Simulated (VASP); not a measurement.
Runs of VASP 6.6.1 on CrPbO3. It takes space group Pm-3m (No. 221, cubic). Conventional cell: a = 3.917 Å, b = 3.917 Å, c = 3.917 Å, α = 90.00°, β = 90.00°, γ = 90.00°. Cr (site symmetry m-3m) has 6 O at 1.96 Å within 2.6 Å. Within 3.7 Å of Pb (site symmetry m-3m) lie 12 O at 2.77 Å and 8 Cr at 3.39 Å. O (site symmetry 4/mmm) has 2 Cr at 1.96 Å within 2.6 Å. 

```csv
U,gap on the mesh (eV),pressure (GPa),moment (μB)
Cr d U = 1.0 eV,none,-16.0,2.00
Cr d U = 7.0 eV,none,(a),(b)
Cr d U = 5.0 eV,none,-10.8,2.03
Cr d U = 3.0 eV,none,-13.9,2.00
```

Alike in all rows: task single point; level LDA+U; potentials or basis VASP PAW LDA potentials, release 64 (Cr_pv, Pb_d, O); spin collinear, ferromagnetic start; cell as given; k mesh 7 × 7 × 7; cutoff (eV) 600; smearing fermi-dirac 0.1 eV.

**Question.** Fill in the values left out.

**Answer.** (a) -6.9; (b) 2.08.

Caveats: the cell stands under tension; spin-orbit coupling is left out, which moves the levels of the heavy elements; a cell with one magnetic atom can't hold antiferromagnetic order, which such compounds often take.

A k mesh can miss the band edges, and the runs leave out spin-orbit coupling on Pb.

A gap of «none» marks levels without a gap at the run's occupations.

Time and hardware: 4 timed runs behind this (LDA+U single point; inputs of 5 atoms) took 62 to 73 s of wall time each, on one MPI rank of Intel Xeon Platinum 8488C (Sapphire Rapids). Launch command: `mpirun -np 1 vasp_std > vasp.out`. The hosts were shared, so the times are rough.
